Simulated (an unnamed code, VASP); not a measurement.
**Y in VASP and in the unnamed code**

```
CELL_PARAMETERS angstrom
3.58134 0.00000 0.00000
-1.79067 3.10154 0.00000
0.00000 0.00000 8.27994
ATOMIC_POSITIONS crystal
Y 0.33333 0.66667 0.81010
Y 0.00000 0.00000 0.50000
Y 0.66667 0.33333 0.18990
```

Alike in both runs: task relaxation of cell and atoms; functional PBE; k mesh 6 × 6 × 2; occupations gaussian, width 0.1 eV; no spin polarisation.

```csv
,VASP,unnamed code
version,VASP 6.6.1,unnamed code
potentials or method,"VASP PAW PBE potentials, release 64 (Y_sv)","scalar-relativistic, plane waves, PAW"
plane-wave cutoff (eV),600,420
valence electrons in the cell,33,33
```

|  | VASP | unnamed code | unnamed code less VASP |
| --- | --- | --- | --- |
| gap on the k mesh at the Fermi level, each at its own relaxed structure (eV) | none | none | - |
| relaxed volume (Å³/atom) | 32.21 | 32.21 | +0.003 |
| relaxed length of the cell vector where the two differ most in proportion (Å) | 8.699 | 8.663 | -0.0359 |

A gap of «none» marks a metal or a gap that the smearing closes.

The k mesh is coarse, so the values compare programs but aren't converged.

Wall times: PBE cell relaxation in the unnamed code, 5.5 s on one thread of Intel Xeon at 2.7 GHz. The hosts were shared, so the times are rough. The unnamed code was a development build.
